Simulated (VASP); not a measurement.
# EuZn3 (Pm-3m) in VASP: a series of runs

EuZn3 is run at these levels: PBE+U; tasks: single point.

Everything below comes from runs of VASP 6.6.1. Logs are shortened: lines on timing, memory, paths and dates and some standing lists are left out, and cuts for length are marked.

## 1. The cell of the first run

The structure is cubic, space group Pm-3m (No. 221). The conventional cell has a = 4.390 Å, b = 4.390 Å, c = 4.390 Å, α = 90.00°, β = 90.00°, γ = 90.00°. Within 4.1 Å of Eu (site symmetry m-3m) lie 12 Zn at 3.10 Å. Within 4.1 Å of Zn (site symmetry 4/mmm) lie 4 Eu at 3.10 Å and 8 Zn at 3.10 Å.

## 2. Single point, PBE+U, collinear spin, ferromagnetic start (21.15 Å³/atom)

INCAR reads:

```
PREC = Accurate
ENCUT = 520
EDIFF = 1E-6
ISMEAR = 0
SIGMA = 0.05
LREAL = False
LASPH = True
NELM = 150
ALGO = Fast
ISIF = 2
LWAVE = False
LCHARG = True
ISPIN = 2
MAGMOM = 7.62 0.07 0.07 0.07
LORBIT = 11
LMAXMIX = 6
LDAU = True
LDAUTYPE = 2
LDAUL = 3 -1
LDAUU = 6 0
LDAUJ = 0 0
LDAUPRINT = 1
GGA = PE
LELF = True
LVHAR = True
NBANDS = 38
```

KPOINTS reads:

```
Automatic mesh
0
Gamma
  6 6 6
```

POSCAR reads:

```
EuZn3
1.0
    4.3897461024      0.0000000000      0.0000000000
    0.0000000000      4.3897461024      0.0000000000
    0.0000000000      0.0000000000      4.3897461024
Eu Zn
1 3
Direct
    0.0000000000      0.0000000000      0.0000000000
    0.0000000000      0.5000000000      0.5000000000
    0.5000000000      0.5000000000      0.0000000000
    0.5000000000      0.0000000000      0.5000000000
```

Potentials or basis: VASP PAW PBE potentials, release 64 (Eu, Zn).

Started as:

```bash
$ cat potpaw_PBE.64/Eu/POTCAR potpaw_PBE.64/Zn/POTCAR > POTCAR
$ mpirun -np 1 vasp_std > vasp.out
```

OUTCAR:

```text
PREC = Accurate
   ENCUT = 520
   EDIFF = 1E-6
   ISMEAR = 0
   LREAL = False
   LASPH = True
   NELM = 150
   ISIF = 2
   ISPIN = 2
   LORBIT = 11
   GGA = PE

 ion  position               nearest neighbor table
   1  0.000  0.000  0.000-   2 3.10   3 3.10   4 3.10   2 3.10   4 3.10   2 3.10   3 3.10   2 3.10
                             3 3.10   4 3.10   4 3.10   3 3.10
   2  0.000  0.500  0.500-   1 3.10   1 3.10   1 3.10   1 3.10
   3  0.500  0.500  0.000-   1 3.10   1 3.10   1 3.10   1 3.10
   4  0.500  0.000  0.500-   1 3.10   1 3.10   1 3.10   1 3.10

  LATTYP: Found a simple cubic cell.
 ALAT       =     4.3897461024

  Lattice vectors:

 A1 = (   4.3897461024,   0.0000000000,   0.0000000000)
 A2 = (   0.0000000000,   4.3897461024,   0.0000000000)
 A3 = (   0.0000000000,   0.0000000000,   4.3897461024)

Analysis of symmetry for initial positions (statically):
=====================================================================
 Subroutine PRICEL returns:
 Original cell was already a primitive cell.

 Routine SETGRP: Setting up the symmetry group for a
 simple cubic supercell.

 Subroutine GETGRP returns: Found 48 space group operations
 (whereof 48 operations were pure point group operations)
 out of a pool of 48 trial point group operations.

The static configuration has the point symmetry O_h .

Analysis of symmetry for dynamics (positions and initial velocities):
=====================================================================
 Subroutine PRICEL returns:
 Original cell was already a primitive cell.

 Routine SETGRP: Setting up the symmetry group for a
 simple cubic supercell.

 Subroutine GETGRP returns: Found 48 space group operations
 (whereof 48 operations were pure point group operations)
 out of a pool of 48 trial point group operations.

The dynamic configuration has the point symmetry O_h .

Analysis of structural, dynamic, and magnetic symmetry:
=====================================================================
 Subroutine PRICEL returns:
 Original cell was already a primitive cell.

 Routine SETGRP: Setting up the symmetry group for a
 simple cubic supercell.

 Subroutine GETGRP returns: Found 48 space group operations
[... 184 lines left out ...]
  o =  0.9669  v = -0.7906 -0.0000 -0.6124  0.0000 -0.0000  0.0000  0.0000  0.0000  0.0000  0.0000  0.0000  0.0000  0.0000  0.0000      0.0000  0.0000  0.0000  0.0000  0.0000  0.0000  0.0000  0.0000  0.0000  0.0000  0.0000  0.0000  0.0000  0.0000
  o =  0.9702  v =  0.0000  1.0000 -0.0000 -0.0000  0.0000 -0.0000 -0.0000  0.0000  0.0000  0.0000  0.0000  0.0000  0.0000  0.0000      0.0000  0.0000  0.0000  0.0000  0.0000  0.0000  0.0000  0.0000  0.0000  0.0000  0.0000  0.0000  0.0000  0.0000

 number of electron      52.9999981 magnetization       7.5642454

 Free energy of the ion-electron system (eV)
  ---------------------------------------------------
  ext. energy  EPLUGINS =         0.00000000
  ---------------------------------------------------
  free energy    TOTEN  =       -14.26549641 eV

  energy without entropy =      -14.26380797  energy(sigma->0) =      -14.26465219

 E-fermi :   2.2992     XC(G=0): -10.4729

 val. band max:        2.2201765588   @ k =   0.5000   0.0000   0.0000
 cond. band min:       2.3065420819   @ k =   0.5000   0.3333   0.1667
 fundamental gap:      0.0863655231
 Fermi energy:         2.2992099106

 spin component 1

 k-point     1 :       0.0000    0.0000    0.0000
  band No.  band energies     occupation
      1     -37.7899      1.00000
      2     -16.7656      1.00000
      3     -16.7656      1.00000
      4     -16.7656      1.00000
      5      -5.5097      1.00000
      6      -5.0855      1.00000
[... 809 lines left out ...]
     37       9.2894      0.00000
     38       9.2895      0.00000
 Fermi energy:         2.2992099106

 spin component 2

 k-point     1 :       0.0000    0.0000    0.0000
  band No.  band energies     occupation
      1     -34.6285      1.00000
      2     -14.4764      1.00000
      3     -14.4764      1.00000
      4     -14.4764      1.00000
      5      -5.3037      1.00000
      6      -5.0539      1.00000
[... 809 lines left out ...]
     37      11.1932      0.00000
     38      11.4403      0.00000

------------------------ aborting loop because EDIFF is reached ----------------------------------------

  FORCE on cell =-STRESS in cart. coord.  units (eV):
  Direction    XX          YY          ZZ          XY          YZ          ZX
  --------------------------------------------------------------------------------------
  -------------------------------------------------------------------------------------
  Total        1.3570783      1.3570783      1.3570783      0.0000000     -0.0000000     -0.0000000
  in kB       25.7037965     25.7037965     25.7037965      0.0000000     -0.0000000     -0.0000000
  external PRESSURE =      25.7037965 kB  Pullay stress =       0.0000000 kB

 VOLUME and BASIS-vectors are now :
 -----------------------------------------------------------------------------
  energy-cutoff  :      520.00
  volume of cell :       84.59
      direct lattice vectors                 reciprocal lattice vectors
     4.389746102  0.000000000  0.000000000     0.227803608  0.000000000  0.000000000
     0.000000000  4.389746102  0.000000000     0.000000000  0.227803608  0.000000000
     0.000000000  0.000000000  4.389746102     0.000000000  0.000000000  0.227803608

 POSITION                                       TOTAL-FORCE (eV/Angst)
 -----------------------------------------------------------------------------------
      0.00000      0.00000      0.00000         0.000000      0.000000      0.000000
      0.00000      2.19487      2.19487         0.000000      0.000000      0.000000
      2.19487      2.19487      0.00000         0.000000      0.000000      0.000000
      2.19487      0.00000      2.19487         0.000000      0.000000      0.000000
 -----------------------------------------------------------------------------------
    total drift:                                0.000000      0.000000      0.000000

  FREE ENERGIE OF THE ION-ELECTRON SYSTEM (eV)
  ---------------------------------------------------
  free  energy   TOTEN  =       -14.2654964106 eV

  energy  without entropy=      -14.2638079727  energy(sigma->0) =      -14.26465219

 total charge

# of ion       s       p       d       f       tot
--------------------------------------------------
    1        2.052   5.769   0.370   6.759  14.951
    2        0.702   0.279   9.713   0.000  10.695
    3        0.702   0.279   9.713   0.000  10.695
    4        0.702   0.279   9.713   0.000  10.695
--------------------------------------------------
tot          4.160   6.607  29.509   6.759  47.035

 magnetization (x)

# of ion       s       p       d       f       tot
--------------------------------------------------
    1       -0.011  -0.088   0.121   6.748   6.770
    2       -0.016   0.045   0.002   0.000   0.031
    3       -0.016   0.045   0.002   0.000   0.031
    4       -0.016   0.045   0.002   0.000   0.031
--------------------------------------------------
tot         -0.057   0.045   0.128   6.748   6.864
```

OSZICAR:

```text
N       E                     dE             d eps       ncg     rms          rms(c)
DAV:   1     0.352399539162E+03    0.35240E+03   -0.22431E+04  4000   0.539E+03
DAV:   2     0.521981478127E+02   -0.30020E+03   -0.26903E+03  3796   0.465E+02
[... 25 lines left out ...]
RMM:  28    -0.142655055910E+02   -0.85915E-05   -0.73807E-05  4828   0.151E-01    0.328E-02
RMM:  29    -0.142655099844E+02   -0.43935E-05   -0.33351E-05  4743   0.135E-01    0.352E-02
RMM:  30    -0.142655095523E+02    0.43216E-06    0.11834E-05  4592   0.122E-01    0.321E-02
RMM:  31    -0.142655025178E+02    0.70345E-05    0.72402E-05  4508   0.111E-01    0.345E-02
RMM:  32    -0.142654969388E+02    0.55790E-05    0.52551E-05  4358   0.995E-02    0.384E-02
RMM:  33    -0.142654965977E+02    0.34106E-06    0.12055E-05  4375   0.908E-02    0.276E-02
RMM:  34    -0.142654964106E+02    0.18711E-06    0.55707E-06  4048   0.812E-02
   1 F= -.14265496E+02 E0= -.14264652E+02  d E =-.168844E-02  mag=     7.5642
```

stdout:

```text
POSCAR found type information on POSCAR EuZn
 POSCAR found :  2 types and       4 ions
 scaLAPACK will be used
 LDA part: xc-table for (Slater+PW92), standard interpolation
 POSCAR, INCAR and KPOINTS ok, starting setup
 FFT: planning ... GRIDC
 FFT: planning ... GRID_SOFT
 FFT: planning ... GRID
 WAVECAR not read
 entering main loop
WARNING in EDDRMM: call to ZHEGV failed, returncode =   8  4     36
WARNING in EDDRMM: call to ZHEGV failed, returncode =   8  4     22
```

It took 3.1 min on 1 thread of Intel Xeon 6975P-C (Granite Rapids), shared host; peak memory 0.31 GiB.

What came out:

| Property | Result |
| --- | --- |
| Free energy | -14.2655 eV |
| Pressure | 2.6 GPa |
| Net moment | 7.56 μB per cell |
| Site moments | Eu +6.77; Zn +0.03 μB |
| Valence electrons inside the program's atomic spheres | Eu 14.95; Zn 10.70 |

Levels at points of the mesh, in eV from the Fermi level:
Spin up:
```csv
k point,band 27,band 28,band 29,band 30,band 31,band 32,band 33,band 34
"(0.00, 0.00, 0.00)",-1.31,-1.31,-1.27,0.59,0.59,0.59,3.72,3.72
"(0.50, 0.00, 0.00)",-1.21,-1.21,-0.09,-0.08,-0.08,1.40,3.62,3.63
"(0.50, 0.50, 0.00)",-1.22,-1.21,-1.21,-1.20,0.93,0.93,3.29,3.94
"(0.50, 0.50, 0.50)",-1.24,-1.24,-1.24,-0.95,-0.39,-0.39,-0.39,4.32
```
Spin down:
```
           k point  band 19  band 20  band 21  band 22  band 23  band 24  band 25  band 26  band 27  band 28
(0.00, 0.00, 0.00)    -6.72    -6.72    -0.94    -0.94     0.68     0.68     0.68     4.66     4.66     4.66
(0.50, 0.00, 0.00)    -6.72    -5.35    -5.05     0.34     0.34     0.61     0.81     3.77     3.77     4.49
(0.50, 0.50, 0.00)    -6.90    -4.75    -3.04    -3.04    -1.94     1.52     1.52     3.49     3.85     4.86
(0.50, 0.50, 0.50)    -6.77    -2.93    -2.93    -2.93    -1.92     0.11     0.11     0.11     5.17     6.16
```

Eigenvalues of the final occupation matrices:
```csv
site,spin,trace,eigenvalues
site 1 f,1,6.76,0.96 0.96 0.96 0.97 0.97 0.97 0.97
site 1 f,2,0.01,0.00 0.00 0.00 0.00 0.00 0.00 0.00
```

Caveat: spin-orbit coupling is left out, which moves the levels of the heavy elements.

[end of part 1 of 2]
